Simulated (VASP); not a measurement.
Input of a VASP 6.6.1 run:

The input INCAR:

```
ALGO = Normal
DIPOL = 0.5 0.5 0.622
EDIFF = 1E-6
ENCUT = 520
GGA = PE
GGA_COMPAT = False
IDIPOL = 3
ISIF = 2
ISMEAR = 0
IVDW = 12
LASPH = True
LCHARG = False
LDIPOL = True
LREAL = False
LWAVE = False
NBANDS = 28
NELM = 120
NELMDL = -8
PREC = Accurate
SIGMA = 0.04
```

The input KPOINTS:

```
k-points
0
Gamma
  12 12 1
```

The input POSCAR:

```
Zr2CO2
1.0
    3.3015180398      0.0000000000      0.0000000000
   -1.6507590199      2.8591984935      0.0000000000
    0.0000000000      0.0000000000     25.9200000000
O Zr C
2 2 1
Direct
    0.6666666667      0.3333333333      0.5332994403
    0.3333333333      0.6666666667      0.7112366445
    0.3333333333      0.6666666667      0.5681981598
    0.6666666667      0.3333333333      0.6757858116
    0.0000000000      0.0000000000      0.6220820040
```

Potentials or basis: VASP PAW PBE potentials, release 64 (O, Zr_sv, C).

Run with:

```bash
$ cat potpaw_PBE.64/O/POTCAR potpaw_PBE.64/Zr_sv/POTCAR potpaw_PBE.64/C/POTCAR > POTCAR
$ mpirun -np 1 vasp_std > vasp.out
```

(1) Predict the dispersion energy per atom.

(2) What does it give for the band gap on the k mesh?

(3) Estimate the largest force.

Answers

(1) -0.209 eV.

(2) 0.98 eV (least direct gap 1.83 eV).

(3) 0.227 eV/Å.

Time and hardware: the PBE+D3(BJ) single point behind this (5 atoms in its input) needed 6.6 min of wall time on one MPI rank of Intel Xeon (Emerald Rapids). The host was shared with other jobs.
